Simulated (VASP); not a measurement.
# SnTe2: single point with HSE06

Crystal: SnTe2.

```
Sn Te
1.0
     2.08831    1.20569    6.29096
    -2.08831    1.20569    6.29096
     0.00000   -2.41137    6.29096
Sn Te
1 2
Direct
  0.00000 0.00000 0.00000
  0.24137 0.24137 0.24137
  0.75863 0.75863 0.75863
```

* Program: VASP 6.6.1
* Task: single point
* Functional: HSE06
* Potentials or basis: VASP PAW PBE potentials, release 64 (Sn_d, Te)
* Cutoff: 520 eV
* k mesh: 4 × 4 × 4
* Occupations: fermi-dirac, width 0.02 eV
* Spin: no spin polarisation

The pressure is -0.3 GPa and the largest force is 0.183 eV/Å. The band gap on the k mesh is zero (bands 13 and 14 overlap by 0.21 eV).

Forces in eV/Å, atoms in the order of the input:
```
Sn   0.000  0.000  0.000
Te   0.000  0.000  0.183
Te   0.000  0.000 -0.183
```

Stress tensor (GPa, compression positive):
```
 0.34  0.00  0.00
 0.00  0.34  0.00
 0.00  0.00 -1.52
```

Levels at points of the mesh, in eV from the Fermi level:
| k point | band 10 | band 11 | band 12 | band 13 | band 14 | band 15 | band 16 | band 17 |
| --- | --- | --- | --- | --- | --- | --- | --- | --- |
| (0.00, 0.00, 0.00) | -0.90 | -0.85 | -0.85 | -0.12 | 0.32 | 2.97 | 3.45 | 3.45 |
| (0.50, 0.00, 0.00) | -3.33 | -2.68 | -2.59 | -1.46 | 0.68 | 2.87 | 5.59 | 6.35 |
| (0.50, 0.50, 0.00) | -3.16 | -2.42 | -1.10 | -0.38 | 0.03 | 3.30 | 3.94 | 4.03 |
| (0.50, 0.50, 0.50) | -1.35 | -1.35 | -0.35 | -0.35 | 2.34 | 2.77 | 3.53 | 3.53 |

Wall time 84 min on 1 thread of AMD EPYC 7R13 Processor (Zen 3) (shared host), peak memory 0.46 GiB.

Caveat: the k points lie up to 0.44 Å⁻¹ apart; the PAW data sets were made with another functional, which shifts forces and pressure a little; spin-orbit coupling is left out, which moves the levels of the heavy elements.
